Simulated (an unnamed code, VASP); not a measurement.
## CaO in VASP and in the unnamed code

The input POSCAR:

```
CaO
1.0
    0.0000000000      2.3975501136      2.3975501136
    2.3975501136      0.0000000000      2.3975501136
    2.3975501136      2.3975501136      0.0000000000
Ca O
1 1
Direct
    0.0000000000      0.0000000000      0.0000000000
    0.5000000000      0.5000000000      0.5000000000
```

Contents of INCAR.step1:

```
ALGO = Normal
EDIFF = 1E-5
ENCUT = 520
GGA = PE
ISIF = 2
ISMEAR = 0
LASPH = T
LCHARG = F
LREAL = F
LWAVE = T
NBANDS = 15
NELM = 100
PREC = Accurate
SIGMA = 0.01
```

The input INCAR.step2:

```
ALGO = Normal
EDIFF = 1E-6
ENCUT = 520
GGA = PE
HFSCREEN = 0.2079
ISIF = 2
ISMEAR = 0
ISTART = 1
LASPH = T
LCHARG = F
LHFCALC = T
LREAL = F
LWAVE = F
NBANDS = 15
NELM = 100
PREC = Accurate
PRECFOCK = Normal
SIGMA = 0.01
```

File KPOINTS:

```
k-points
0
Gamma
  6 6 6
```

Input for the unnamed code:

```yaml
crystal:
  lattice:
    - [0.0, 2.3975501136, 2.3975501136]
    - [2.3975501136, 0.0, 2.3975501136]
    - [2.3975501136, 2.3975501136, 0.0]
  atoms:
    - { symbol: Ca, position: [0.0, 0.0, 0.0] }
    - { symbol: O, position: [0.5, 0.5, 0.5] }
kpoints:
  mp_grid: { grid: [6, 6, 6] }
  band_path:
    path:
      - [0.0, 0.0, 0.0]
      - [0.5, 0.0, 0.5]
      - [0.625, 0.25, 0.625]
      - [0.375, 0.375, 0.75]
      - [0.5, 0.5, 0.5]
      - [0.5, 0.25, 0.75]
      - [0.0, 0.5, 0.5]
    npoints: 1
hamiltonian:
  xc: hse06
scf:
  occupations: { method: fixed }
  n_extra_bands: 4
output:
  forces: true
  stress: true
  eigenvalues: true
```

Alike in both runs: task single point; functional HSE06; k mesh 6 × 6 × 6; no spin polarisation.

|  | VASP | unnamed code |
| --- | --- | --- |
| version | VASP 6.6.1 | unnamed code |
| potentials or method | VASP PAW PBE potentials, release 64 (Ca_sv, O) | plane waves, PAW |
| plane-wave cutoff (eV) | 520 | 420 |
| occupations | gaussian, width 0.01 eV | fixed |
| valence electrons in the cell | 16 | 16 |

|  | VASP | unnamed code | unnamed code less VASP |
| --- | --- | --- | --- |
| gap on the k mesh at the Fermi level (eV) | 5.29 | 5.31 | +0.018 |
| pressure (GPa) | 1.0 | 0.2 | -0.74 |

The unnamed code's warnings: stress exchange threshold loose, stress scf threshold loose.

Run times:

- unnamed code: 17 s of wall time on 1 NVIDIA H100 GPU, with 2 threads of an AMD EPYC 7R13 (Zen 3).

Each run was timed once on a shared host, so it is rough. A run may also have computed things that aren't shown. The unnamed code was a development build. These times show the scale of the cost.
